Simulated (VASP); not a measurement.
# As in VASP: single point with revPBE+D3(BJ)

Aim: the single point of As with revPBE+D3(BJ).

Everything below comes from runs of VASP 6.6.1. Logs are shortened: lines on timing, memory, paths and dates and some standing lists are left out, and cuts for length are marked.

## Step 1: The cell of the first run

The cell holds a slab with vacuum, 6 atoms: a = 6.184 Å, b = 6.184 Å, c = 19.600 Å, α = 90.00°, β = 90.00°, γ = 120.00°.

## Step 2: Single point, revPBE+D3(BJ)

The input, INCAR:

```
PREC = Accurate ; ENCUT = 400
EDIFF = 1E-6 ; ISMEAR = 0
SIGMA = 0.04 ; LREAL = False
LASPH = True ; NELM = 120
ALGO = Normal ; ISIF = 2
LWAVE = False ; LCHARG = False
LDIPOL = True ; IDIPOL = 3
DIPOL = 0.5 0.5 0.581 ; GGA = RE
IVDW = 12 ; NBANDS = 24
GGA_COMPAT = False ; NELMDL = -8
```

The input, KPOINTS:

```
Automatic mesh
0
Gamma
  6 6 1
```

The input, POSCAR:

```
As
1.0
    6.1836484607      0.0000000000      0.0000000000
   -3.0918242303      5.3551966550      0.0000000000
    0.0000000000      0.0000000000     19.6000000000
As
6
Direct
    0.6666670000      0.6666670000      0.5451001140
    0.3346270106      0.9966205628      0.5450908442
    1.0049419854      0.3343843279      0.5450939006
    0.3354780474      0.3307541072      0.6166405962
    1.0002240093      0.6658082382      0.6165253904
    0.6705372706      1.0011000051      0.6165781368
```

Potentials or basis: VASP PAW PBE potentials, release 64 (As).

Command:

```sh
cat potpaw_PBE.64/As/POTCAR > POTCAR
mpirun -np 1 vasp_std > vasp.out
```

OUTCAR:

```text
PREC = Accurate
   ENCUT = 400
   EDIFF = 1E-6
   ISMEAR = 0
   LREAL = False
   LASPH = True
   NELM = 120
   ISIF = 2
   GGA = RE
   IVDW = 12
   NELMDL = -8
 IVDW          = 12

 ion  position               nearest neighbor table
   1  0.667  0.667  0.545-   6 2.49   4 2.49   5 2.50
   2  0.335  0.997  0.545-   5 2.49   6 2.49   4 2.49
   3  0.005  0.334  0.545-   4 2.49   5 2.49   6 2.49
   4  0.335  0.331  0.617-   3 2.49   1 2.49   2 2.49
   5  0.000  0.666  0.617-   2 2.49   3 2.49   1 2.50
   6  0.671  0.001  0.617-   1 2.49   2 2.49   3 2.49

  LATTYP: Found a hexagonal cell.
 ALAT       =     6.1836484607
 C/A-ratio  =     3.1696497827

  Lattice vectors:

 A1 = (   6.1836484607,   0.0000000000,   0.0000000000)
 A2 = (  -3.0918242303,   5.3551966550,   0.0000000000)
 A3 = (   0.0000000000,   0.0000000000,  19.6000000000)

Analysis of symmetry for initial positions (statically):
=====================================================================
 Subroutine PRICEL returns:
 Original cell was already a primitive cell.

 Routine SETGRP: Setting up the symmetry group for a
 hexagonal supercell.

 Subroutine GETGRP returns: Found  1 space group operations
 (whereof  1 operations were pure point group operations)
 out of a pool of 24 trial point group operations.

The static configuration has the point symmetry C_1 .

Analysis of symmetry for dynamics (positions and initial velocities):
=====================================================================
 Subroutine PRICEL returns:
 Original cell was already a primitive cell.

 Routine SETGRP: Setting up the symmetry group for a
 hexagonal supercell.

 Subroutine GETGRP returns: Found  1 space group operations
 (whereof  1 operations were pure point group operations)
 out of a pool of 24 trial point group operations.

The dynamic configuration has the point symmetry C_1 .

 Subroutine INISYM returns: Found  1 space group operations
 (whereof  1 operations are pure point group operations),
 and found     1 'primitive' translations

----------------------------------------------------------------------------------------

                                     Primitive cell

  volume of cell :     649.0472

  direct lattice vectors                    reciprocal lattice vectors
     6.183648461  0.000000000  0.000000000     0.161716826  0.093367253  0.000000000
    -3.091824230  5.355196655  0.000000000     0.000000000  0.186734506  0.000000000
     0.000000000  0.000000000 19.600000000     0.000000000  0.000000000  0.051020408

  length of vectors
     6.183648461  6.183648461 19.600000000     0.186734506  0.186734506  0.051020408

  position of ions in fractional coordinates (direct lattice)
     0.666667000  0.666667000  0.545100114
     0.334627011  0.996620563  0.545090844
     0.004941985  0.334384328  0.545093901
     0.335478047  0.330754107  0.616640596
     0.000224009  0.665808238  0.616525390
     0.670537271  0.001100005  0.616578137

  ion indices of the primitive-cell ions
   primitive index   ion index
                 1           1
                 2           2
                 3           3
                 4           4
                 5           5
                 6           6

----------------------------------------------------------------------------------------

 KPOINTS: Automatic mesh

Automatic generation of k-mesh.
 Grid dimensions read from file:
 generate k-points for:    6    6    1

 Generating k-lattice:

  Cartesian coordinates                     Fractional coordinates (reciprocal lattice)
     0.026952804  0.015561209  0.000000000     0.166666667 -0.000000000  0.000000000
     0.000000000  0.031122418  0.000000000     0.000000000  0.166666667  0.000000000
     0.000000000  0.000000000  0.051020408     0.000000000  0.000000000  1.000000000

  Length of vectors
     0.031122418  0.031122418  0.051020408

  Shift w.r.t. Gamma in fractional coordinates (k-lattice)
     0.000000000  0.000000000  0.000000000

 Subroutine IBZKPT returns following result:
 ===========================================

 Found     20 irreducible k-points:

 Following reciprocal coordinates:
            Coordinates               Weight
  0.000000  0.000000  0.000000      1.000000
  0.166667 -0.000000  0.000000      2.000000
  0.000000  0.166667  0.000000      2.000000
 -0.166667  0.166667  0.000000      2.000000
  0.333333  0.000000  0.000000      2.000000
  0.000000  0.333333  0.000000      2.000000
[... 12 lines left out ...]
  0.500000 -0.166667  0.000000      2.000000
  0.333333  0.333333  0.000000      2.000000
   k-points           NKPTS =     20   k-points in BZ     NKDIM =     20   number of bands    NBANDS=     24
   number of dos      NEDOS =    301   number of ions     NIONS =      6
   total plane-waves  NPLWV = 204800
   dimension x,y,z NGX =    40 NGY =   40 NGZ =  128
   dimension x,y,z NGXF=    80 NGYF=   80 NGZF=  256
   ions per type =               6
   NGX,Y,Z   is equivalent  to a cutoff of  10.75, 10.75, 10.86 a.u.
   NGXF,Y,Z  is equivalent  to a cutoff of  21.51, 21.51, 21.71 a.u.
 SYSTEM =  unknown system
   PREC   = accura    normal or accurate (medium, high low for compatibility)
   ISTART =      0    job   : 0-new  1-cont  2-samecut
   ICHARG =      2    charge: 1-file 2-atom 10-const
   ISPIN  =      1    spin polarized calculation?
   LNONCOLLINEAR =      F non collinear calculations
   LSORBIT =      F    spin-orbit coupling
   LASPH  =      T    aspherical Exc in radial PAW
   ENCUT  =  400.0 eV  29.40 Ry    5.42 a.u.  10.08 10.08 31.96*2*pi/ulx,y,z
   NELM   =    120;   NELMIN=  2; NELMDL= -8     # of ELM steps
   EDIFF  = 0.1E-05   stopping-criterion for ELM
   LREAL  =      F    real-space projection
   EDIFFG = 0.1E-04   stopping-criterion for IOM
   NSW    =      0    number of steps for IOM
   IBRION =     -1    ionic relax: 0-MD 1-quasi-New 2-CG
   NFREE  =      0    steps in history (QN), initial steepest desc. (CG)
   ISIF   =      2    stress and relaxation
   ISYM   =      2    0-nonsym 1-usesym 2-fastsym
   POTIM  = 0.5000    time-step for ionic-motion
   TEBEG  =    0.0;   TEEND  =   0.0 temperature during run
   PSTRESS=    0.0 pullay stress
   NELECT =      30.0000    total number of electrons
   NUPDOWN=      -1.0000    fix difference up-down
   EMIN   =  10.00;   EMAX   =-10.00  energy-range for DOS
   EFERMI =   0.00;   METHOD = LEGACY
   ISMEAR =     0;   SIGMA  =   0.04  broadening in eV -4-tet -1-fermi 0-gaus
   EFERMI_NEDOS =   21; number of points for ismear=-14 and -15
   IALGO  =     38    algorithm
   IMIX   =      4    mixing-type and parameters
     AMIX     =   0.40;   BMIX     =  1.00
     AMIX_MAG =   1.60;   BMIX_MAG =  1.00
  volume/ion in A,a.u.               =     108.17       730.00
  Fermi-wavevector in a.u.,A,eV,Ry     =   0.587521  1.110253  4.696466  0.345181
  Thomas-Fermi vector in A             =   1.634427
   LORBIT       =      0    0 simple, 1 ext, 2 COOP (PROOUT), +10 PAW based schemes
   GGA     = RE    functional components
   LHFCALC =     F    Hartree Fock is set to
   AEXX    =    0.0000 exact exchange contribution
   IVDW    =    12    specifies the selected vdW correction
   LEPSILON=     F    determine dielectric tensor
   LRPA    =     F    only Hartree local field effects (RPA)
 non-spin polarized calculation
 Gauss-broadening in eV      SIGMA  =   0.04
  energy-cutoff  :      400.00
  volume of cell :      649.05
 maximum number of plane-waves:     11841
   NGX = 21   NGY = 21   NGZ = 63

 dipolmoment           0.000000      0.000000     -0.000010 electrons x Angstroem

 number of electron      29.9999998 magnetization

 dipolmoment           0.000000      0.000000      0.000004 electrons x Angstroem

 Free energy of the ion-electron system (eV)
  ---------------------------------------------------
  ext. energy  EPLUGINS =         0.00000000
  ---------------------------------------------------
  free energy    TOTEN  =       -26.48066926 eV

  energy without entropy =      -26.48066926  energy(sigma->0) =      -26.48066926

 E-fermi :  -3.0539     XC(G=0):  -2.6709

 val. band max:       -3.2281299148   @ k =   0.0000   0.0000   0.0000
 cond. band min:      -1.6599295887   @ k =   0.3333   0.3333   0.0000
 fundamental gap:      1.5682003261
 Fermi energy:        -3.0538580231

 k-point     1 :       0.0000    0.0000    0.0000
  band No.  band energies     occupation
      1     -16.8991      2.00000
      2     -13.2645      2.00000
      3     -13.2640      2.00000
      4     -13.2347      2.00000
      5     -13.2342      2.00000
      6     -10.5103      2.00000
[... 16 lines left out ...]
     23       1.3250      0.00000
     24       1.3279      0.00000

 k-point     2 :       0.1667   -0.0000    0.0000
  band No.  band energies     occupation
      1     -16.7729      2.00000
      2     -14.0923      2.00000
      3     -13.8732      2.00000
      4     -12.6931      2.00000
      5     -12.4307      2.00000
      6     -10.4856      2.00000
[... 16 lines left out ...]
     23       1.0820      0.00000
     24       1.6390      0.00000

 k-point     3 :       0.0000    0.1667    0.0000
  band No.  band energies     occupation
      1     -16.7729      2.00000
      2     -14.0923      2.00000
      3     -13.8733      2.00000
      4     -12.6930      2.00000
      5     -12.4308      2.00000
      6     -10.4856      2.00000
[... 16 lines left out ...]
     23       1.0822      0.00000
     24       1.6386      0.00000

 k-point     4 :      -0.1667    0.1667    0.0000
  band No.  band energies     occupation
      1     -16.7729      2.00000
      2     -14.0923      2.00000
      3     -13.8733      2.00000
      4     -12.6930      2.00000
      5     -12.4307      2.00000
      6     -10.4856      2.00000
[... 16 lines left out ...]
     23       1.0821      0.00000
     24       1.6372      0.00000

 k-point     5 :       0.3333    0.0000    0.0000
  band No.  band energies     occupation
      1     -16.3991      2.00000
      2     -14.9972      2.00000
      3     -14.2587      2.00000
      4     -12.4704      2.00000
      5     -11.5287      2.00000
      6     -10.4957      2.00000
[... 16 lines left out ...]
     23       1.3912      0.00000
     24       1.6571      0.00000

 k-point     6 :       0.0000    0.3333    0.0000
  band No.  band energies     occupation
      1     -16.3990      2.00000
      2     -14.9972      2.00000
      3     -14.2587      2.00000
      4     -12.4702      2.00000
      5     -11.5288      2.00000
      6     -10.4958      2.00000
[... 16 lines left out ...]
     23       1.3912      0.00000
     24       1.6571      0.00000
[... 271 lines left out ...]
 k-point    17 :      -0.3333    0.5000    0.0000
  band No.  band energies     occupation
      1     -16.0343      2.00000
      2     -15.3375      2.00000
      3     -14.7502      2.00000
      4     -11.9771      2.00000
      5     -11.2472      2.00000
      6     -10.6543      2.00000
[... 16 lines left out ...]
     23       1.1584      0.00000
     24       1.2759      0.00000

 k-point    18 :       0.1667    0.3333    0.0000
  band No.  band energies     occupation
      1     -16.0343      2.00000
      2     -15.3375      2.00000
      3     -14.7502      2.00000
      4     -11.9770      2.00000
      5     -11.2473      2.00000
      6     -10.6542      2.00000
[... 16 lines left out ...]
     23       1.1581      0.00000
     24       1.2763      0.00000

 k-point    19 :       0.5000   -0.1667    0.0000
  band No.  band energies     occupation
      1     -16.0343      2.00000
      2     -15.3375      2.00000
      3     -14.7502      2.00000
      4     -11.9772      2.00000
      5     -11.2472      2.00000
      6     -10.6542      2.00000
[... 16 lines left out ...]
     23       1.1580      0.00000
     24       1.2762      0.00000

 k-point    20 :       0.3333    0.3333    0.0000
  band No.  band energies     occupation
      1     -15.4632      2.00000
      2     -15.4602      2.00000
      3     -15.4445      2.00000
      4     -11.1892      2.00000
      5     -11.1782      2.00000
      6     -11.1772      2.00000
[... 16 lines left out ...]
     23       1.3056      0.00000
     24       1.3075      0.00000

------------------------ aborting loop because EDIFF is reached ----------------------------------------

 vacuum level on the upper side and lower side of the slab       (xc-potential included)        -0.096        -0.100

 Edisp (eV)   -2.59378

 E8    (eV) :    -1.8630

  FORCE on cell =-STRESS in cart. coord.  units (eV):
  Direction    XX          YY          ZZ          XY          YZ          ZX
  --------------------------------------------------------------------------------------
  -------------------------------------------------------------------------------------
  Total       0.02489     0.02529     0.42705    -0.00009     0.00060    -0.00047
  in kB       0.06144     0.06244     1.05417    -0.00022     0.00149    -0.00117
  external pressure =        0.39 kB  Pullay stress =        0.00 kB

 VOLUME and BASIS-vectors are now :
 -----------------------------------------------------------------------------
  energy-cutoff  :      400.00
  volume of cell :      649.05
      direct lattice vectors                 reciprocal lattice vectors
     6.183648461  0.000000000  0.000000000     0.161716826  0.093367253  0.000000000
    -3.091824230  5.355196655  0.000000000     0.000000000  0.186734506  0.000000000
     0.000000000  0.000000000 19.600000000     0.000000000  0.000000000  0.051020408

 POSITION                                       TOTAL-FORCE (eV/Angst)
 -----------------------------------------------------------------------------------
      2.06122      3.57013     10.68396         0.075824     -0.039639     -0.107979
     -1.01216      5.33710     10.68378        -0.002602      0.083260     -0.107499
     -1.00330      1.79069     10.68384        -0.072994     -0.043886     -0.108114
      1.05184      1.77125     12.08616         0.001817      0.036088      0.105953
     -2.05718      3.56553     12.08390         0.030061     -0.019157      0.109490
      4.14297      0.00589     12.08493        -0.032106     -0.016666      0.108149
 -----------------------------------------------------------------------------------
    total drift:                                0.000130     -0.000040      0.000345

  FREE ENERGIE OF THE ION-ELECTRON SYSTEM (eV)
  ---------------------------------------------------
  free  energy   TOTEN  =       -29.0744516911 eV

  energy  without entropy=      -29.0744516910  energy(sigma->0) =      -29.07445169

 vacuum level on the upper side and lower side of the slab         1.888         1.883
```

Run time: 11 min. Hardware: 1 thread of Intel Xeon 8259CL, shared host; peak memory 0.55 GiB.

What came out:

```yaml
Free_energy: -29.0745 eV
Largest_force: 0.138 eV/Å
Band_gap_on_the_k_mesh: 1.57 eV
Dispersion_energy_per_atom: -0.432 eV
```

Forces on the atoms (eV/Å):
```
As   0.076 -0.040 -0.108
As  -0.003  0.083 -0.107
As  -0.073 -0.044 -0.108
As   0.002  0.036  0.106
As   0.030 -0.019  0.109
As  -0.032 -0.017  0.108
```

Levels at points of the mesh, in eV from the valence-band top:
| k point | band 13 | band 14 | band 15 | band 16 | band 17 | band 18 |
| --- | --- | --- | --- | --- | --- | --- |
| (0.00, 0.00, 0.00) | -0.70 | 0.00 | 0.00 | 1.89 | 1.91 | 2.10 |
| (0.50, 0.00, 0.00) | -1.70 | -0.52 | -0.51 | 1.96 | 2.76 | 2.77 |
| (0.00, 0.50, 0.00) | -1.70 | -0.52 | -0.51 | 1.96 | 2.76 | 2.77 |
| (0.50, 0.50, 0.00) | -1.70 | -0.52 | -0.52 | 1.96 | 2.76 | 2.77 |

Caveat: the PAW data sets were made with another functional, which shifts forces and pressure a little.
